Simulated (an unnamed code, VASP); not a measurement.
WSe2: VASP beside the unnamed code

```
W Se
1.0
     3.29000    0.00000    0.00000
    -1.64500    2.84922    0.00000
     0.00000    0.00000   12.97000
W Se
2 4
Direct
  0.33333 0.66667 0.25000
  0.66667 0.33333 0.75000
  0.31698 0.71134 0.62100
  0.66667 0.33333 0.12100
  0.33333 0.66667 0.87900
  0.66667 0.33333 0.37900
```

Alike in both runs: task single point; functional PBE; k mesh 12 × 12 × 2; occupations gaussian, width 0.05 eV; no spin polarisation.

```csv
,VASP,unnamed code
version,VASP 6.6.1,unnamed code
potentials or method,"VASP PAW PBE potentials, release 64 (W_sv, Se)","scalar-relativistic, plane waves, PAW"
plane-wave cutoff (eV),520,420
valence electrons in the cell,52,92
```

VASP gave:

```
gap on the k mesh at the Fermi level (eV)                     : 0.93
least direct gap on the mesh (eV)                             : 1.51
pressure (GPa)                                                : 4.4
traceless stress, the component that is largest in VASP (GPa) : 2.34
rms of the force components (eV/Å)                            : 0.538
```

**Question.** Estimate the unnamed code's values.

**Answer.** gap on the k mesh at the Fermi level (eV): 0.94; least direct gap on the mesh (eV): 1.51; pressure (GPa): 4.1; traceless stress, the component that is largest in VASP (GPa): 2.33; rms of the force components (eV/Å): 0.531.

Atom by atom the forces differ by 0.023 eV/Å (rms over components). The functional is the same, so the differences come from potentials, cutoffs and numerics. VASP's potentials hold 52 valence electrons a cell and the unnamed code's 92, so a difference there can come from the potentials and not from the codes.

Neither program's run includes spin-orbit coupling.

Time and hardware:

- unnamed code: 59 s of wall time on 2 threads of an Arm Neoverse V1, started by `dft run input.yaml --threads 2 --pin off --max-ram 5120MiB --backend cpu --events-out ev --progress --plain --runs-dir out`.

Each time is that of a single run on a host shared with other jobs, which can slow it. A run may also have computed things that aren't shown. The unnamed code was a development build. These times show the scale of the cost.
